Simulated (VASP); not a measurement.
PdSO, 3 atoms in the cell. The cell holds a slab with vacuum, 3 atoms: a = 3.290 Å, b = 3.290 Å, c = 29.164 Å, α = 90.00°, β = 90.00°, γ = 120.00°. 

* Program: VASP 6.6.1
* Task: single point
* Functional: r2SCAN
* Potentials or basis: VASP PAW PBE potentials, release 64 (Pd, O, S)
* Cutoff: 520 eV
* k mesh: 12 × 12 × 1
* Occupations: gaussian, width 0.01 eV
* Spin: no spin polarisation
* Dipole correction: yes
* Further INCAR settings: ALGO = Normal; EDIFF = 1e-06; NBANDS = 18

Potentials or basis: VASP PAW PBE potentials, release 64 (Pd, O, S).

Run with:

```sh
$ cat potpaw_PBE.64/Pd/POTCAR potpaw_PBE.64/O/POTCAR potpaw_PBE.64/S/POTCAR > POTCAR
$ cp INCAR.step1 INCAR
$ mpirun -np 1 vasp_std > vasp.out
$ cp INCAR.step2 INCAR
$ mpirun -np 1 vasp_std > vasp.out
```

Hardware: 1 thread of Intel(R) Xeon(R) 6975P-C (Granite Rapids), with other jobs on the host.

Q: Estimate the wall time of this run.

A: Run time: 4.7 min on 1 thread of Intel(R) Xeon(R) 6975P-C (Granite Rapids) (shared host), peak memory 0.45 GiB. Counts: k points 19.
